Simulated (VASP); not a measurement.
Wanted: the native input for a VASP 6.6.1 run.

| Quantity | Value |
| --- | --- |
| Task | single point |
| Functional | PBEsol |
| Potentials or basis | VASP PAW PBE potentials, release 64 (Al, Cu) |
| Cutoff | 520 eV |
| k mesh | 10 × 10 × 10 |
| Occupations | gaussian, width 0.15 eV |
| Spin | no spin polarisation |
| Dipole correction | no |
| Further INCAR settings | ALGO = Fast; EDIFF = 1e-06; NBANDS = 26 |

The structure of Al2Cu lies in POSCAR:

```
Al2Cu
1.0
   -2.8467000000      2.8467000000      2.5103500000
    2.8467000000     -2.8467000000      2.5103500000
    2.8467000000      2.8467000000     -2.5103500000
Al Cu
4 2
Direct
    0.1593210787      0.6593210787      0.8186421574
    0.6593210787      0.8406789213      0.5000000000
    0.8406789213      0.3406789213      0.1813578426
    0.3406789213      0.1593210787      0.5000000000
    0.7500000000      0.7500000000      0.0000000000
    0.2500000000      0.2500000000      0.0000000000
```

These files were run (other wordings do the same):

INCAR

```
SYSTEM = Al2Cu
PREC = Accurate
ENCUT = 520
EDIFF = 1E-6
ISMEAR = 0
SIGMA = 0.15
LREAL = .FALSE.
LASPH = .TRUE.
NELM = 60
ALGO = Fast
ISIF = 2
LWAVE = .FALSE.
LCHARG = .FALSE.
GGA = PS
NBANDS = 26
```

KPOINTS

```
Automatic mesh
0
G
  10 10 10
  0 0 0
```

Potentials or basis: VASP PAW PBE potentials, release 64 (Al, Cu).

Run with:

```bash
$ cat potpaw_PBE.64/Al/POTCAR potpaw_PBE.64/Cu/POTCAR > POTCAR
$ mpirun -np 1 vasp_std > vasp.out
```

Results of the run:

| Property | Result |
| --- | --- |
| Pressure | 9.1 GPa |
| Largest force | 0.327 eV/Å |
| Band gap on the k mesh | zero (bands 17 and 18 overlap by 3.70 eV) |

Caveat: the stress differs along the axes, from 1 to 13 GPa; the PAW data sets were made with another functional, which shifts forces and pressure a little.

Run time: 2.7 min on 1 thread of Intel(R) Xeon(R) Platinum 8559C (Emerald Rapids), with other jobs on the host, peak memory 0.32 GiB.
